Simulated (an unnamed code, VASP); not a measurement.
**One calculation of AlIn3N4, two programs**

File INCAR:

```
  ALGO = Normal
  EDIFF = 1E-6
  ENCUT = 600
  GGA = PE
  GGA_COMPAT = False
  ISIF = 2
  ISMEAR = 0
  LASPH = True
  LCHARG = False
  LREAL = False
  LWAVE = False
  NBANDS = 41
  NELM = 120
  PREC = Accurate
  SIGMA = 0.1
```

Contents of KPOINTS:

```
k-points
0
Gamma
  4 4 6
```

Contents of POSCAR:

```
AlIn3N4
1.0
    3.6119588500     -5.1080811900      0.0000000000
    3.6119588500      5.1080811900      0.0000000000
    0.0000000000      0.0000000000      3.6119588500
Al In N
1 3 4
Direct
    0.5000000000      0.5000000000      0.5000000000
    0.5000000000      0.0000000000      0.0000000000
    0.0000000000      0.0000000000      0.5000000000
    0.0000000000      0.5000000000      0.0000000000
    0.7500000000      0.7500000000      0.0000000000
    0.7500000000      0.2500000000      0.5000000000
    0.2500000000      0.7500000000      0.5000000000
    0.2500000000      0.2500000000      0.0000000000
```

Input for the unnamed code:

```yaml
crystal:
  lattice:
    - [3.61195885, -5.10808119, 0.0]
    - [3.61195885, 5.10808119, 0.0]
    - [0.0, 0.0, 3.61195885]
  atoms:
    - { symbol: Al, position: [0.5, 0.5, 0.5] }
    - { symbol: In, position: [0.5, 0.0, 0.0] }
    - { symbol: In, position: [0.0, 0.0, 0.5] }
    - { symbol: In, position: [0.0, 0.5, 0.0] }
    - { symbol: "N", position: [0.75, 0.75, 0.0] }
    - { symbol: "N", position: [0.75, 0.25, 0.5] }
    - { symbol: "N", position: [0.25, 0.75, 0.5] }
    - { symbol: "N", position: [0.25, 0.25, 0.0] }
basis:
  ecutwfc: 420
kpoints:
  mp_grid: { grid: [4, 4, 6] }
hamiltonian:
  xc: pbe
scf:
  occupations: { method: gaussian, width: 0.1 }
  lower_state_search: "off"
output:
  forces: true
  stress: true
  eigenvalues: true
```

Alike in both runs: task single point; functional PBE; k mesh 4 × 4 × 6; occupations gaussian, width 0.1 eV; no spin polarisation.

|  | VASP | unnamed code |
| --- | --- | --- |
| version | VASP 6.6.1 | unnamed code |
| potentials or method | VASP PAW PBE potentials, release 64 (Al, In_d, N), cutoff 600 eV | scalar-relativistic, plane waves, PAW |
| valence electrons in the cell | 62 | 62 |

|  | VASP | unnamed code | unnamed code less VASP |
| --- | --- | --- | --- |
| gap on the k mesh at the Fermi level (eV) | none | none | - |
| pressure (GPa) | -25.5 | -25.5 | +0.05 |
| traceless stress, the component that is largest in VASP (GPa) | 0.10 | 0.10 | +0.001 |
| rms of the force components (eV/Å) | 0.260 | 0.259 | -0.0019 |

Atom by atom the forces differ by 0.002 eV/Å (rms over components). A gap of «none» marks a metal or a gap that the smearing closes.

Run times:

- unnamed code: 8.6 s of wall time on 1 thread of an Arm Neoverse V2, started by `dft run input.yaml --threads 1 --pin off --max-ram 2560MiB --backend cpu --events-out ev --progress --plain --runs-dir out`.

Each time is that of a single run on a host shared with other jobs, which can slow it. A run may also have computed things that aren't shown. The unnamed code was a development build.
